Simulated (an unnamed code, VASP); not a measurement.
## SrTe: VASP beside the unnamed code

File INCAR:

```
SYSTEM = SrTe
ALGO = Normal
EDIFF = 1E-6
ENCUT = 500
GGA = PE
GGA_COMPAT = .FALSE.
ISIF = 2
ISMEAR = -1
LASPH = .TRUE.
LCHARG = .FALSE.
LREAL = .FALSE.
LWAVE = .FALSE.
NBANDS = 15
NELM = 120
PREC = Accurate
SIGMA = 0.02
```

KPOINTS

```
k-points
0
G
  6 6 6
  0 0 0
```

File POSCAR:

```
SrTe
1.0
    0.0000000000      3.7248318017      3.7248318017
    3.6130868476      0.0000000000      3.7248318017
    3.6130868476      3.7248318017      0.0000000000
Sr Te
1 1
Direct
    0.0000000000      0.0000000000      0.0000000000
    0.2500000000      0.2500000000      0.2500000000
```

Input for the unnamed code:

```yaml
crystal:
  lattice:
    - [0.0, 3.7248318017, 3.7248318017]
    - [3.6130868476, 0.0, 3.7248318017]
    - [3.6130868476, 3.7248318017, 0.0]
  atoms:
    - { symbol: Sr, position: [0.0, 0.0, 0.0] }
    - { symbol: Te, position: [0.25, 0.25, 0.25] }
kpoints:
  mp_grid: { grid: [6, 6, 6] }
  band_path:
    path:
      - [0.0, 0.0, 0.0]
      - [-0.5, -0.5, 0.0]
      - [-0.375, -0.375, 0.25]
      - [-0.375, 0.0, 0.375]
      - [0.0, 0.0, 0.5]
      - [-0.5, -0.25, 0.25]
      - [0.5, 0.0, 0.5]
    npoints: 1
hamiltonian:
  xc: pbe
scf:
  occupations: { method: fermi_dirac, width: 0.02 }
  n_extra_bands: 4
output:
  forces: true
  stress: true
  eigenvalues: true
  write_density: true
  write_potential: true
  elf: true
  volumetric_format: npy
```

Change from the starting cell: uniaxial_x strain -3.0%.

Alike in both runs: task single point; functional PBE; k mesh 6 × 6 × 6; occupations fermi-dirac, width 0.02 eV; no spin polarisation.

|  | VASP | unnamed code |
| --- | --- | --- |
| version | VASP 6.6.1 | unnamed code |
| potentials or method | VASP PAW PBE potentials, release 64 (Sr_sv, Te) | plane waves, PAW |
| plane-wave cutoff (eV) | 500 | 420 |
| valence electrons in the cell | 16 | 26 |

```csv
,VASP,unnamed code,unnamed code less VASP
gap on the k mesh at the Fermi level (eV),2.80,2.80,-0.001
pressure (GPa),0.9,0.9,-0.07
```

With one functional, cell and mesh, what is left measures potentials, basis and numerics. VASP's potentials hold 16 valence electrons a cell and the unnamed code's 26, so a difference there can come from the potentials and not from the codes.

Neither program's run includes spin-orbit coupling.

Time and hardware:

- unnamed code: 2.5 s of wall time on 4 threads of an Arm Neoverse V1, started by `dft run input.yaml --threads 4 --pin off --max-ram 4608MiB --backend cpu --events-out ev --progress --plain --runs-dir out`.

Each time is that of a single run on a shared host, so it is rough. A run may also have computed things that aren't shown. The unnamed code was a development build. These times show the scale of the cost.
